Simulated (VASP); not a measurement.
Here is a VASP 6.6.1 calculation.

Contents of INCAR:

```
SYSTEM = Ag
  PREC = Accurate
  ENCUT = 500
  EDIFF = 1E-6
  ISMEAR = -1
  SIGMA = 0.1
  LREAL = .False.
  LASPH = .True.
  NELM = 120
  ALGO = Normal
  ISIF = 2
  LWAVE = .False.
  LCHARG = .True.
  GGA = PE
  LELF = .True.
  LVHAR = .True.
  NBANDS = 12
  GGA_COMPAT = .False.
```

The input KPOINTS:

```
regular mesh
0
Gamma
  16 16 16
  0 0 0
```

The input POSCAR:

```
Ag
1.0
    0.0000000000      2.0741351592      2.0741351592
    2.0741351592      0.0000000000      2.0741351592
    2.0741351592      2.0741351592      0.0000000000
Ag
1
Direct
    0.0000000000      0.0000000000      0.0000000000
```

Potentials or basis: VASP PAW PBE potentials, release 64 (Ag).

Run with:

```bash
$ cat potpaw_PBE.64/Ag/POTCAR > POTCAR
$ mpirun -np 1 vasp_std > vasp.out
```

Question: Predict the band gap on the k mesh.

Answer: Zero (an odd number of electrons rules out a gap without spin polarisation).

Question: Predict the pressure.

Answer: -0.1 GPa.

The PBE single point behind this took 31 s of wall time on one MPI rank of AMD EPYC 7R43 (Zen 3). The host was shared with other jobs.
